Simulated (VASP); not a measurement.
# AlN in VASP: notebook, part 2 of 2

VASP 6.6.1. The steps go on from the part before.

## (3) Single point, LDA

This run uses another cell than the first one.

File INCAR:

```
PREC     = Accurate       # precision mode
ENCUT    = 520            # plane-wave cutoff, eV
EDIFF    = 1E-6           # SCF threshold, eV
ISMEAR   = 0              # smearing method
SIGMA    = 0.02           # smearing width, eV
LREAL    = False          # projectors in reciprocal space
LASPH    = True           # aspherical terms in the spheres
NELM     = 120            # most SCF steps
ALGO     = Normal         # electronic algorithm
ISIF     = 2              # what is computed and relaxed
LWAVE    = False          # write WAVECAR
LCHARG   = False          # write CHGCAR
LDIPOL   = True         
IDIPOL   = 3            
DIPOL    = 0.5 0.5 0.500
NBANDS   = 11             # bands
GGA_COMPAT= False        
NELMDL   = -8
```

File KPOINTS:

```
regular mesh
0
Gamma
  9 9 1
```

File POSCAR:

```
AlN
1.0
    3.0960000000      0.0000000000      0.0000000000
   -1.5480000000      2.6812146501      0.0000000000
    0.0000000000      0.0000000000     28.0000000000
Al N
1 1
Direct
    0.3333333333      0.6666666667      0.5025535714
    0.6666666667      0.3333333333      0.4974464286
```

Potentials or basis: VASP PAW LDA potentials, release 64 (Al, N).

Started as:

```sh
$ cat potpaw_LDA.64/Al/POTCAR potpaw_LDA.64/N/POTCAR > POTCAR
$ mpirun -np 1 vasp_std > vasp.out
```

OUTCAR:

```text
PREC = Accurate
   ENCUT = 520
   EDIFF = 1E-6
   ISMEAR = 0
   LREAL = False
   LASPH = True
   NELM = 120
   ISIF = 2
   NELMDL = -8

 ion  position               nearest neighbor table
   1  0.333  0.667  0.503-   2 1.79   2 1.79   2 1.79
   2  0.667  0.333  0.497-   1 1.79   1 1.79   1 1.79

  LATTYP: Found a hexagonal cell.
 ALAT       =     3.0960000000
 C/A-ratio  =     9.0439276486

  Lattice vectors:

 A1 = (   3.0960000000,   0.0000000000,   0.0000000000)
 A2 = (  -1.5480000000,   2.6812146501,   0.0000000000)
 A3 = (   0.0000000000,   0.0000000000,  28.0000000000)
[... 343 lines left out ...]

  FORCE on cell =-STRESS in cart. coord.  units (eV):
  Direction    XX          YY          ZZ          XY          YZ          ZX
  --------------------------------------------------------------------------------------
  -------------------------------------------------------------------------------------
  Total       -0.1609405     -0.1609405     -0.1408037      0.0000000      0.0000000      0.0000000
  in kB       -1.1093929     -1.1093929     -0.9705864      0.0000000      0.0000000      0.0000000
  external PRESSURE =      -1.0631241 kB  Pullay stress =       0.0000000 kB

 VOLUME and BASIS-vectors are now :
 -----------------------------------------------------------------------------
  energy-cutoff  :      520.00
  volume of cell :      232.43
      direct lattice vectors                 reciprocal lattice vectors
     3.096000000  0.000000000  0.000000000     0.322997416  0.186482645  0.000000000
    -1.548000000  2.681214650  0.000000000     0.000000000  0.372965290  0.000000000
     0.000000000  0.000000000 28.000000000     0.000000000  0.000000000  0.035714286

 POSITION                                       TOTAL-FORCE (eV/Angst)
 -----------------------------------------------------------------------------------
     -0.00000      1.78748     14.07150        -0.000000     -0.000000     -0.898567
      1.54800      0.89374     13.92850         0.000000      0.000000      0.898567
 -----------------------------------------------------------------------------------
    total drift:                               -0.000000     -0.000000      0.000070

  FREE ENERGIE OF THE ION-ELECTRON SYSTEM (eV)
  ---------------------------------------------------
  free  energy   TOTEN  =       -15.0531244910 eV

  energy  without entropy=      -15.0531244910  energy(sigma->0) =      -15.05312449

 vacuum level on the upper side and lower side of the slab         0.460         1.572
```

OSZICAR:

```text
N       E                     dE             d eps       ncg     rms          rms(c)
DAV:   1     0.609251880573E+02    0.60925E+02   -0.25327E+03   264   0.461E+02
DAV:   2    -0.731863812301E+01   -0.68244E+02   -0.60120E+02   413   0.989E+01
DAV:   3    -0.190340879414E+02   -0.11715E+02   -0.11701E+02   351   0.559E+01
[... 18 lines left out ...]
DAV:  22    -0.150531128326E+02   -0.15706E-04   -0.30088E-07   329   0.180E-03    0.450E-04
DAV:  23    -0.150531210744E+02   -0.82418E-05   -0.13017E-07   324   0.104E-03    0.281E-04
DAV:  24    -0.150531231405E+02   -0.20661E-05   -0.25933E-08   347   0.566E-04    0.131E-04
DAV:  25    -0.150531242730E+02   -0.11325E-05   -0.11778E-08   320   0.396E-04    0.943E-05
DAV:  26    -0.150531244910E+02   -0.21799E-06   -0.22149E-09   319   0.174E-04
   1 F= -.15053124E+02 E0= -.15053124E+02  d E =-.321816E-31
```

stdout:

```text
POSCAR found type information on POSCAR AlN
 POSCAR found :  2 types and       2 ions
 scaLAPACK will be used
 LDA part: xc-table for (Slater(with rela. corr.)+CA(PZ))
 , standard interpolation
 POSCAR, INCAR and KPOINTS ok, starting setup
 FFT: planning ... GRIDC
 FFT: planning ... GRID_SOFT
 FFT: planning ... GRID
 WAVECAR not read
 entering main loop
```

Run time: 25 s. Hardware: 1 thread of Intel Xeon 8481C, shared host; peak memory 0.26 GiB.

What came out:

```
Free energy            : -15.0531 eV
Largest force          : 0.899 eV/Å
Band gap on the k mesh : 2.79 eV (least direct gap 3.44 eV)
```

Forces in eV/Å, atoms in the order of the input:
```
Al   0.000  0.000 -0.899
N    0.000  0.000  0.899
```

Levels at points of the mesh, in eV from the valence-band top:
```
           k point  band 1  band 2  band 3  band 4  band 5  band 6  band 7  band 8  band 9
(0.00, 0.00, 0.00)  -13.55   -2.39   -0.64   -0.64    2.79    5.04    5.41    5.92    6.25
```

## (4) Single point, LDA

This run uses another cell than the first one.

File INCAR:

```
  ALGO = Normal
  DIPOL = 0.5 0.5 0.500
  EDIFF = 1E-6
  ENCUT = 520
  GGA_COMPAT = False
  IDIPOL = 3
  ISIF = 2
  ISMEAR = 0
  LASPH = True
  LCHARG = False
  LDIPOL = True
  LREAL = False
  LWAVE = False
  NBANDS = 11
  NELM = 120
  NELMDL = -8
  PREC = Accurate
  SIGMA = 0.02
```

File KPOINTS:

```
k-points
0
Gamma
  9 9 1
```

File POSCAR:

```
AlN
1.0
    2.8970000000      0.0000000000      0.0000000000
   -1.4485000000      2.5088755947      0.0000000000
    0.0000000000      0.0000000000     28.0000000000
Al N
1 1
Direct
    0.3333333333      0.6666666667      0.5127500000
    0.6666666667      0.3333333333      0.4872500000
```

Started as:

```sh
$ cat potpaw_LDA.64/Al/POTCAR potpaw_LDA.64/N/POTCAR > POTCAR
$ mpirun -np 1 vasp_std > vasp.out
```

It took 1.9 min on 1 thread of Intel Xeon (Emerald Rapids), shared host; peak memory 0.26 GiB.

It converged, with:

```yaml
Free_energy: -13.3957 eV
Largest_force: 3.970 eV/Å
Band_gap_on_the_k_mesh: 0.15 eV
```

Forces in eV/Å, atoms in the order of the input:
```
Al   0.000  0.000 -3.970
N    0.000  0.000  3.970
```

Levels at points of the mesh, in eV from the valence-band top:
```tsv
k point	band 1	band 2	band 3	band 4	band 5	band 6	band 7	band 8
(0.00, 0.00, 0.00)	-14.52	-4.50	0.00	0.00	0.15	3.03	3.56	4.54
```

Caveat: semilocal functionals underestimate gaps, and a narrow one can read as zero.

## (5) Overview

```csv
cell,gap on the mesh (eV),largest force (eV/Å)
"a = 3.245, b = 3.245, c = 28.000 Å, angles 90.0, 90.0, 120.0°, 2 atoms, atomic positions A",none,6.25
"a = 3.096, b = 3.096, c = 28.000 Å, angles 90.0, 90.0, 120.0°, 2 atoms, atomic positions B",2.79,0.90
"a = 2.897, b = 2.897, c = 28.000 Å, angles 90.0, 90.0, 120.0°, 2 atoms, atomic positions C",0.15,3.97
```

Alike in all rows: task single point; level LDA; potentials or basis VASP PAW LDA potentials, release 64 (Al, N); no spin polarisation; k mesh 9 × 9 × 1; cutoff (eV) 520; smearing gaussian 0.02 eV.

Caveats: semilocal functionals underestimate gaps, and a narrow one can read as zero (at least some runs).

Absolute energies hang on the potentials; compare differences alone.
